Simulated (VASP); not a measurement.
A run of VASP 6.6.1:

File POSCAR:

```
TiAl2
1.0
    1.9171502648     -5.9148723411      0.0000000000
    1.9171502648      5.9148723411      0.0000000000
    0.0000000000      0.0000000000      3.9077866687
Ti Al
2 4
Direct
    0.6567907071      0.3432092929      0.0000000000
    0.3432092929      0.6567907071      0.0000000000
    0.0000000000      0.0000000000      0.0000000000
    0.8281396368      0.1718603632      0.5000000000
    0.1718603632      0.8281396368      0.5000000000
    0.5000000000      0.5000000000      0.5000000000
```

File INCAR.step1:

```
  PREC = Accurate
  ENCUT = 520
  ISMEAR = 0
  SIGMA = 0.1
  LREAL = False
  LASPH = True
  NELM = 100
  NBANDS = 27
  GGA = PE
  ALGO = Normal
  EDIFF = 1E-4
  LWAVE = True
  LCHARG = False
```

INCAR.step2

```
  PREC = Accurate
  ENCUT = 520
  EDIFF = 1E-6
  ISMEAR = 0
  SIGMA = 0.1
  LREAL = False
  LASPH = True
  NELM = 100
  ALGO = Normal
  ISIF = 2
  LWAVE = False
  LCHARG = False
  METAGGA = R2SCAN
  LMIXTAU = True
  NBANDS = 27
  ISTART = 1
```

The input KPOINTS:

```
Automatic mesh
0
Gamma
  10 10 10
```

Potentials or basis: VASP PAW PBE potentials, release 64 (Ti_sv, Al).

Run with:

```bash
$ cat potpaw_PBE.64/Ti_sv/POTCAR potpaw_PBE.64/Al/POTCAR > POTCAR
$ cp INCAR.step1 INCAR
$ mpirun -np 1 vasp_std > vasp.out
$ cp INCAR.step2 INCAR
$ mpirun -np 1 vasp_std > vasp.out
```

Hardware: 1 thread of Intel(R) Xeon(R) 6975P-C (Granite Rapids), with other jobs on the host.

Task: Estimate the wall time of this run.

Result: It took 18 min on 1 thread of Intel(R) Xeon(R) 6975P-C (Granite Rapids), on a shared host, peak memory 0.52 GiB. Counts: k points 186.
